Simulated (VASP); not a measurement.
Input of a VASP 6.6.1 run:

File INCAR:

```
SYSTEM = TiB2
PREC     = Accurate       ! precision mode
ENCUT    = 500            ! plane-wave cutoff, eV
EDIFF    = 1E-6           ! SCF threshold, eV
ISMEAR   = 0              ! smearing method
SIGMA    = 0.1            ! smearing width, eV
LREAL    = .False.        ! projectors in reciprocal space
LASPH    = .True.         ! aspherical terms in the spheres
NELM     = 120            ! most SCF steps
ALGO     = Normal         ! electronic algorithm
ISIF     = 2              ! what is computed and relaxed
LWAVE    = .False.        ! write WAVECAR
LCHARG   = .True.         ! write CHGCAR
GGA      = PE             ! functional
LELF     = .True.         ! ELF
LVHAR    = .True.       
NBANDS   = 16             ! bands
GGA_COMPAT= .False.
```

File KPOINTS:

```
Automatic mesh
0
Gamma
  6 6 6
  0 0 0
```

POSCAR

```
TiB2
1.0
    3.0795141415      0.0000000000      0.0000000000
   -1.5397570708      2.6669374779      0.0000000000
    0.0000000000      0.0000000000      3.4404160239
Ti B
1 2
Direct
    0.0000000000      0.0000000000      0.0000000000
    0.3333333333      0.6666666667      0.5000000000
    0.6666666667      0.3333333333      0.5000000000
```

Potentials or basis: VASP PAW PBE potentials, release 64 (Ti_sv, B).

Run with:

```console
$ cat potpaw_PBE.64/Ti_sv/POTCAR potpaw_PBE.64/B/POTCAR > POTCAR
$ mpirun -np 1 vasp_std > vasp.out
```

(1) Predict the pressure.

(2) Predict the band gap on the k mesh.

Results:

(1) -18.0 GPa.

(2) zero (bands 9 and 10 overlap by 0.60 eV).

Caveat: the k points lie up to 0.39 Å⁻¹ apart, too coarse for converged energies and pressures of a metal.

The PBE single point behind this (3 atoms in its input) needed 19 s (wall time) on one MPI rank of Intel Xeon Platinum 8259CL (Skylake/Cascade Lake). The host was shared with other jobs, which can slow a run.
